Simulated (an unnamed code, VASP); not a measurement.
**MoOs in VASP and in the unnamed code**

File INCAR:

```
PREC = Accurate
ENCUT = 520
EDIFF = 1E-6
ISMEAR = 1
SIGMA = 0.05
LREAL = False
LASPH = True
NELM = 80
ALGO = Normal
ISIF = 2
LWAVE = False
LCHARG = False
NBANDS = 18
```

KPOINTS

```
regular mesh
0
Gamma
  9 9 5
```

File POSCAR:

```
MoOs
1.0
    2.7817556900      0.0000000000      0.0000000000
   -1.3908778400      2.4090710900      0.0000000000
    0.0000000000      0.0000000000      4.5070550000
Mo Os
1 1
Direct
    0.7047227704      0.3629232553      0.4744162913
    0.3705858333      0.6925593728     -0.0246827952
```

Input for the unnamed code:

```yaml
crystal:
  lattice:
    - [2.78175569, 0.0, 0.0]
    - [-1.39087784, 2.40907109, 0.0]
    - [0.0, 0.0, 4.507055]
  atoms:
    - { symbol: Mo, position: [0.7047227703719996, 0.36292325529859415, 0.4744162913345434] }
    - { symbol: Os, position: [0.37058583331800826, 0.6925593728338489, -0.024682795202646015] }
basis:
  ecutwfc: 653.073269903712
  xc_grid: 1
kpoints:
  mp_grid:
    grid: [9, 9, 5]
hamiltonian:
  xc: lda
scf:
  convergence:
    dr2_threshold: 1.0e-06
  occupations:
    method: cold
    width: 0.05
output:
  forces: true
```

Alike in both runs: task single point; functional LDA; k mesh 9 × 9 × 5; no spin polarisation.

```csv
,VASP,unnamed code
version,VASP 6.6.1,unnamed code
potentials or method,"VASP PAW LDA potentials, release 64 (Mo_sv, Os), cutoff 520 eV","plane waves, PAW"
occupations,"methfessel-paxton of order 1, width 0.05 eV","cold, width 0.05 eV"
valence electrons in the cell,22,30
```

```tsv
	VASP	unnamed code	unnamed code less VASP
rms of the force components (eV/Å)	0.029	0.029	+0.0002
```

LDA's correlation is that of Perdew and Zunger in VASP and of Perdew and Wang (1992) in the unnamed code. Atom by atom the forces differ by 0.001 eV/Å (rms over components). VASP's potentials hold 22 valence electrons a cell and the unnamed code's 30, so a difference there can come from the potentials and not from the codes. The unnamed code's warnings: force scf threshold loose.

Spin-orbit coupling is off throughout.
